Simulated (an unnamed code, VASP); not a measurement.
**Y3AlN4 in VASP and in the unnamed code**

```xyz
8
Lattice="-2.4087 2.4087 4.6528 2.4087 -2.4087 4.6528 2.4087 2.4087 -4.6528" Properties=species:S:1:pos:R:3 pbc="T T T"
Y     0.0000    0.0000    0.0000
Y     0.0000    2.4087    2.3264
Y     2.4087    0.0000    2.3264
Al    0.0000    0.0000    4.6528
N     0.0000    0.0000    6.7820
N     0.0000    0.0000    2.5235
N     0.0000    2.4087    0.0000
N     2.4087    0.0000    0.0000
```

Alike in both runs: functional PBE; k mesh 10 × 10 × 10; occupations gaussian, width 0.02 eV; no spin polarisation.

The unnamed code relaxed the structure, and its values are those at the end. VASP's run is a single point on that final structure, the one shown.

|  | VASP | unnamed code |
| --- | --- | --- |
| version | VASP 6.6.1 | unnamed code |
| potentials or method | VASP PAW PBE potentials, release 64 (Y_sv, Al, N) | scalar-relativistic, plane waves, PAW |
| plane-wave cutoff (eV) | 520 | 420 |
| valence electrons in the cell | 56 | 56 |

|  | VASP | unnamed code | unnamed code less VASP |
| --- | --- | --- | --- |
| gap on the k mesh at the Fermi level (eV) | 0.48 | 0.48 | +0.003 |
| least direct gap on the mesh (eV) | 0.48 | 0.48 | +0.003 |
| pressure (GPa) | -0.2 | 0.0 | +0.19 |

Time and hardware:

|  | VASP | unnamed code |
| --- | --- | --- |
| wall time | not given | 89 s |
| run on | 1 core | 1 thread |
| processor | Intel Xeon 8259CL | Intel Xeon Platinum 8259CL (Skylake/Cascade Lake) |
| launch command | `mpirun -np 1 vasp_std > vasp.out` | `dft run input.yaml --threads 1 --pin off --max-ram 2560MiB --backend cpu --events-out ev --progress --plain --runs-dir out` |

Each time is that of a single run on a host shared with other jobs, which can slow it. The unnamed code's time covers its whole relaxation, of 4 steps. The unnamed code was a development build. These times show the scale of the cost.
